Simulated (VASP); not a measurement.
# Pt (P6_3/mmc) in VASP: notebook

Runs on Pt. Level: LDA. Tasks: single point.

Everything below comes from runs of VASP 6.6.1. Logs are shortened: lines on timing, memory, paths and dates and some standing lists are left out, and cuts for length are marked.

### Step 1. The cell of the first run

Symmetry: P6_3/mmc, No. 194, hexagonal system. Conventional cell: a = 2.709 Å, b = 2.709 Å, c = 4.683 Å, α = 90.00°, β = 90.00°, γ = 120.00°. Within 3.6 Å of Pt (site symmetry -6m2) lie 12 Pt at 2.71 to 2.82 Å.

This isn't the form of Pt at room conditions, which is fcc.

### Step 2. Single point, LDA

INCAR

```
PREC = Accurate
ENCUT = 500
EDIFF = 1E-6
ISMEAR = 0
SIGMA = 0.1
LREAL = F
LASPH = T
NELM = 120
ALGO = Normal
ISIF = 2
LWAVE = F
LCHARG = F
GGA = CA
NBANDS = 17
GGA_COMPAT = F
```

KPOINTS

```
regular mesh
0
Gamma
  12 12 4
```

POSCAR

```
Pt
1.0
    2.7088209694      0.0000000000      0.0000000000
   -1.3544104847      2.3459077738      0.0000000000
    0.0000000000      0.0000000000      4.6833864555
Pt
2
Direct
    0.6666666667      0.3333333333      0.7500000000
    0.3333333333      0.6666666667      0.2500000000
```

Potentials or basis: VASP PAW LDA potentials, release 64 (Pt).

The run is started by

```
$ cat potpaw_LDA.64/Pt/POTCAR > POTCAR
$ mpirun -np 1 vasp_std > vasp.out
```

OUTCAR:

```text
PREC = Accurate
   ENCUT = 500
   EDIFF = 1E-6
   ISMEAR = 0
   LREAL = F
   LASPH = T
   NELM = 120
   ISIF = 2
   GGA = CA

 ion  position               nearest neighbor table
   1  0.667  0.333  0.750-   2 2.82   2 2.82   2 2.82   2 2.82   2 2.82   2 2.82
   2  0.333  0.667  0.250-   1 2.82   1 2.82   1 2.82   1 2.82   1 2.82   1 2.82

  LATTYP: Found a hexagonal cell.
 ALAT       =     2.7088209694
 C/A-ratio  =     1.7289390877

  Lattice vectors:

 A1 = (   2.7088209694,   0.0000000000,   0.0000000000)
 A2 = (  -1.3544104847,   2.3459077738,   0.0000000000)
 A3 = (   0.0000000000,   0.0000000000,   4.6833864555)

Analysis of symmetry for initial positions (statically):
=====================================================================
 Subroutine PRICEL returns:
 Original cell was already a primitive cell.

 Routine SETGRP: Setting up the symmetry group for a
 hexagonal supercell.

 Subroutine GETGRP returns: Found 24 space group operations
 (whereof 12 operations were pure point group operations)
 out of a pool of 24 trial point group operations.

The static configuration has the point symmetry D_3d.
 The point group associated with its full space group is D_6h.

Analysis of symmetry for dynamics (positions and initial velocities):
=====================================================================
 Subroutine PRICEL returns:
 Original cell was already a primitive cell.

 Routine SETGRP: Setting up the symmetry group for a
 hexagonal supercell.

 Subroutine GETGRP returns: Found 24 space group operations
 (whereof 12 operations were pure point group operations)
 out of a pool of 24 trial point group operations.

The dynamic configuration has the point symmetry D_3d.
 The point group associated with its full space group is D_6h.

 Subroutine INISYM returns: Found 24 space group operations
 (whereof 12 operations are pure point group operations),
 and found     1 'primitive' translations

----------------------------------------------------------------------------------------

                                     Primitive cell

  volume of cell :      29.7613

  direct lattice vectors                    reciprocal lattice vectors
     2.708820969  0.000000000  0.000000000     0.369164301  0.213137109  0.000000000
[... 81 lines left out ...]
   LNONCOLLINEAR =      F non collinear calculations
   LSORBIT =      F    spin-orbit coupling
   LASPH  =      T    aspherical Exc in radial PAW
   ENCUT  =  500.0 eV  36.75 Ry    6.06 a.u.   4.94  4.94  8.54*2*pi/ulx,y,z
   NELM   =    120;   NELMIN=  2; NELMDL= -5     # of ELM steps
   EDIFF  = 0.1E-05   stopping-criterion for ELM
   LREAL  =      F    real-space projection
   EDIFFG = 0.1E-04   stopping-criterion for IOM
   NSW    =      0    number of steps for IOM
   IBRION =     -1    ionic relax: 0-MD 1-quasi-New 2-CG
   NFREE  =      0    steps in history (QN), initial steepest desc. (CG)
   ISIF   =      2    stress and relaxation
   ISYM   =      2    0-nonsym 1-usesym 2-fastsym
   POTIM  = 0.5000    time-step for ionic-motion
   TEBEG  =    0.0;   TEEND  =   0.0 temperature during run
   PSTRESS=    0.0 pullay stress
   NELECT =      20.0000    total number of electrons
   NUPDOWN=      -1.0000    fix difference up-down
   EMIN   =  10.00;   EMAX   =-10.00  energy-range for DOS
   EFERMI =   0.00;   METHOD = LEGACY
   ISMEAR =     0;   SIGMA  =   0.10  broadening in eV -4-tet -1-fermi 0-gaus
   EFERMI_NEDOS =   21; number of points for ismear=-14 and -15
   IALGO  =     38    algorithm
   IMIX   =      4    mixing-type and parameters
     AMIX     =   0.40;   BMIX     =  1.00
     AMIX_MAG =   1.60;   BMIX_MAG =  1.00
  volume/ion in A,a.u.               =      14.88       100.42
  Fermi-wavevector in a.u.,A,eV,Ry     =   1.433951  2.709775 27.976524  2.056216
  Thomas-Fermi vector in A             =   2.553413
   LORBIT       =      0    0 simple, 1 ext, 2 COOP (PROOUT), +10 PAW based schemes
   GGA     = CA    functional components
   LHFCALC =     F    Hartree Fock is set to
   AEXX    =    0.0000 exact exchange contribution
   IVDW    =     0    specifies the selected vdW correction
   LEPSILON=     F    determine dielectric tensor
   LRPA    =     F    only Hartree local field effects (RPA)
 non-spin polarized calculation
 Gauss-broadening in eV      SIGMA  =   0.10
  energy-cutoff  :      500.00
  volume of cell :       29.76
 maximum number of plane-waves:       774
 NGX is ok and might be reduce to    20

 number of electron      20.0000001 magnetization

 Free energy of the ion-electron system (eV)
  ---------------------------------------------------
  ext. energy  EPLUGINS =         0.00000000
  ---------------------------------------------------
  free energy    TOTEN  =       -14.85324519 eV

  energy without entropy =      -14.82221611  energy(sigma->0) =      -14.83773065

 E-fermi :  11.3622     XC(G=0): -13.7607

 val. band max:       11.3425795358   @ k =   0.2500   0.2500   0.0000
 cond. band min:      11.3777640481   @ k =   0.2500   0.0000   0.0000
 fundamental gap:      0.0351845123
 Fermi energy:        11.3622227246

 k-point     1 :       0.0000    0.0000    0.0000
  band No.  band energies     occupation
      1       1.0013      2.00000
      2       3.6968      2.00000
      3       7.0376      2.00000
      4       7.5935      2.00000
      5       7.5935      2.00000
      6       8.0066      2.00000
[... 457 lines left out ...]
      4       6.3856      2.00000
      5       7.9013      2.00000
      6       8.5160      2.00000
[... 9 lines left out ...]
     16      26.7115      0.00000
     17      27.6857      0.00000

 [... further k-points ...]

------------------------ aborting loop because EDIFF is reached ----------------------------------------

  FORCE on cell =-STRESS in cart. coord.  units (eV):
  Direction    XX          YY          ZZ          XY          YZ          ZX
  --------------------------------------------------------------------------------------
  -------------------------------------------------------------------------------------
  Total        0.2021914      0.2021914      0.0338669      0.0000000      0.0000000     -0.0000000
  in kB       10.8848380     10.8848380      1.8231997      0.0000000      0.0000000     -0.0000000
  external PRESSURE =       7.8642919 kB  Pullay stress =       0.0000000 kB

 VOLUME and BASIS-vectors are now :
 -----------------------------------------------------------------------------
  energy-cutoff  :      500.00
  volume of cell :       29.76
      direct lattice vectors                 reciprocal lattice vectors
     2.708820969  0.000000000  0.000000000     0.369164301  0.213137109  0.000000000
    -1.354410485  2.345907774  0.000000000     0.000000000  0.426274217  0.000000000
     0.000000000  0.000000000  4.683386455     0.000000000  0.000000000  0.213520710

 POSITION                                       TOTAL-FORCE (eV/Angst)
 -----------------------------------------------------------------------------------
      1.35441      0.78197      3.51254         0.000000     -0.000000      0.000000
     -0.00000      1.56394      1.17085        -0.000000      0.000000      0.000000
 -----------------------------------------------------------------------------------
    total drift:                               -0.000000      0.000000     -0.000000

  FREE ENERGIE OF THE ION-ELECTRON SYSTEM (eV)
  ---------------------------------------------------
  free  energy   TOTEN  =       -14.8532451901 eV

  energy  without entropy=      -14.8222161129  energy(sigma->0) =      -14.83773065
```

OSZICAR:

```text
N       E                     dE             d eps       ncg     rms          rms(c)
DAV:   1     0.100478354177E+03    0.10048E+03   -0.10125E+04  1938   0.110E+03
DAV:   2    -0.138644312124E+02   -0.11434E+03   -0.10890E+03  2093   0.247E+02
DAV:   3    -0.157153416390E+02   -0.18509E+01   -0.18220E+01  2419   0.314E+01
DAV:   4    -0.157244079208E+02   -0.90663E-02   -0.90640E-02  2348   0.228E+00
DAV:   5    -0.157244915533E+02   -0.83633E-04   -0.83632E-04  2366   0.226E-01    0.197E+01
DAV:   6    -0.149497791841E+02    0.77471E+00   -0.11545E+00  2019   0.958E+00    0.102E+01
DAV:   7    -0.148635437059E+02    0.86235E-01   -0.21305E-01  2261   0.408E+00    0.308E+00
DAV:   8    -0.148537993531E+02    0.97444E-02   -0.30752E-02  2070   0.151E+00    0.900E-01
DAV:   9    -0.148532366136E+02    0.56274E-03   -0.74420E-04  2187   0.241E-01    0.188E-02
DAV:  10    -0.148532448361E+02   -0.82225E-05   -0.10578E-05  2471   0.210E-02    0.167E-02
DAV:  11    -0.148532451901E+02   -0.35391E-06   -0.11192E-06  1298   0.875E-03
   1 F= -.14853245E+02 E0= -.14837731E+02  d E =-.310291E-01
```

Run time: 15 s. Hardware: 1 thread of Intel Xeon (Emerald Rapids), shared host; peak memory 0.14 GiB.

What came out:

| Quantity | Value |
| --- | --- |
| Free energy | -14.8532 eV |
| Pressure | 0.8 GPa |
| Band gap on the k mesh | zero (bands 10 and 11 overlap by 1.42 eV) |

Caveat: spin-orbit coupling is left out, which moves the levels of the heavy elements.

### Step 3. Single point, LDA

INCAR

```
SYSTEM = Pt
PREC = Accurate
ENCUT = 500
EDIFF = 1E-6
ISMEAR = -1
SIGMA = 0.15
LREAL = .False.
LASPH = .True.
NELM = 120
ALGO = Normal
ISIF = 2
LWAVE = .False.
LCHARG = .True.
LELF = .True.
LVHAR = .True.
NBANDS = 17
GGA_COMPAT = .False.
```

KPOINTS

```
regular mesh
0
Gamma
  12 12 8
  0 0 0
```

POSCAR

```
Pt
1.0
    2.7079582014      0.0000000000      0.0000000000
   -1.3539791007      2.3451605948      0.0000000000
    0.0000000000      0.0000000000      4.6781625695
Pt
2
Direct
    0.6666666667      0.3333333333      0.7500000000
    0.3333333333      0.6666666667      0.2500000000
```

Potentials or basis: VASP PAW LDA potentials, release 64 (Pt).

The run is started by

```
$ cat potpaw_LDA.64/Pt/POTCAR > POTCAR
$ mpirun -np 1 vasp_std > vasp.out
```

It took 26 s on 1 thread of Intel Xeon (Emerald Rapids), shared host; peak memory 0.15 GiB.

Results (log left out):

| Property | Result |
| --- | --- |
| Free energy | -15.0044 eV |
| Pressure | 1.6 GPa |
| Band gap on the k mesh | zero (bands 10 and 11 overlap by 1.44 eV) |

Stress tensor (GPa, compression positive):
```
 2.56  0.00  0.00
 0.00  2.56  0.00
 0.00  0.00 -0.20
```

Levels at points of the mesh, in eV from the Fermi level:
```tsv
k point	band 7	band 8	band 9	band 10	band 11	band 12	band 13	band 14
(0.00, 0.00, 0.00)	-3.39	-2.06	-2.06	-1.00	-0.27	-0.27	5.11	14.94
(0.50, 0.00, 0.00)	-2.96	0.01	0.30	0.53	2.36	3.92	7.54	9.11
(0.00, 0.00, 0.50)	-3.81	-3.81	-0.90	-0.90	-0.90	-0.90	12.40	12.40
(0.50, 0.00, 0.50)	-1.04	-1.04	0.44	0.44	1.66	1.66	6.88	6.88
```

Caveat: spin-orbit coupling is left out, which moves the levels of the heavy elements.

The gap in the log of VASP goes by the Fermi energy; the results here count the filled bands.